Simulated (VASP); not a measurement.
Set up this calculation in VASP 6.6.1, as the native input.

```
Task                   : single point
Functional             : r2SCAN
Potentials or basis    : VASP PAW PBE potentials, release 64 (Cd, Se)
Cutoff                 : 520 eV
k mesh                 : 8 × 8 × 8
Occupations            : fermi-dirac, width 0.02 eV
Spin                   : non-collinear spin, zero start, spin-orbit coupling
Starting moments       : [[0.0, 0.0, 0.0], [0.0, 0.0, 0.0]] μB
Dipole correction      : no
Further INCAR settings : ALGO = Normal; EDIFF = 1e-06; NBANDS = 30
```

Crystal: CdSe.

```
Cd Se
1.0
    -0.15344    3.03705    3.03705
     3.03705   -0.15344    3.03705
     3.03705    3.03705   -0.15344
Cd Se
1 1
Direct
  0.99500 0.99500 0.99500
  0.25500 0.25500 0.25500
```

This cell differs from its parent crystal: epitaxial 111 strain +4.0%.

One way to write it, as run:

POSCAR

```
CdSe
1.0
   -0.1534428726      3.0370493315      3.0370493315
    3.0370493315     -0.1534428726      3.0370493315
    3.0370493315      3.0370493315     -0.1534428726
Cd Se
1 1
Direct
   -0.0049977614     -0.0049977614     -0.0049977614
    0.2549977614      0.2549977614      0.2549977614
```

INCAR.step1

```
  ALGO = Normal
  EDIFF = 1E-4
  ENCUT = 520
  GGA = PE
  GGA_COMPAT = False
  ISMEAR = -1
  LASPH = True
  LCHARG = False
  LREAL = False
  LSORBIT = True
  LWAVE = True
  MAGMOM = 0 0 0 0 0 0
  NBANDS = 30
  NELM = 150
  PREC = Accurate
  SIGMA = 0.02
```

INCAR.step2

```
  ALGO = Normal
  EDIFF = 1E-6
  ENCUT = 520
  GGA_COMPAT = False
  ISIF = 2
  ISMEAR = -1
  ISTART = 1
  LASPH = True
  LCHARG = False
  LMIXTAU = True
  LORBIT = 11
  LORBMOM = True
  LREAL = False
  LSORBIT = True
  LWAVE = False
  MAGMOM = 0 0 0 0 0 0
  METAGGA = R2SCAN
  NBANDS = 30
  NELM = 150
  PREC = Accurate
  SIGMA = 0.02
```

KPOINTS

```
k-points
0
Gamma
  8 8 8
```

Potentials or basis: VASP PAW PBE potentials, release 64 (Cd, Se).

Run with:

```console
$ cat potpaw_PBE.64/Cd/POTCAR potpaw_PBE.64/Se/POTCAR > POTCAR
$ cp INCAR.step1 INCAR
$ mpirun -np 1 vasp_ncl > vasp.out
$ cp INCAR.step2 INCAR
$ mpirun -np 1 vasp_ncl > vasp.out
```

Results of the run:

```
Pressure                                              : -2.0 GPa
Largest force                                         : 0.007 eV/Å
Net moment                                            : 0.00 μB per cell
Valence electrons inside the program's atomic spheres : Cd 10.25; Se 3.87
```

Caveat: the cell differs from its parent crystal (epitaxial 111 strain +4.0%); the structure was generated, so it needn't be the stable form of CdSe; the PAW data sets were made with another functional, which shifts forces and pressure a little.

It took 11 min on 1 thread of Intel(R) Xeon(R) 6975P-C (Granite Rapids), with other jobs on the host, peak memory 0.57 GiB.
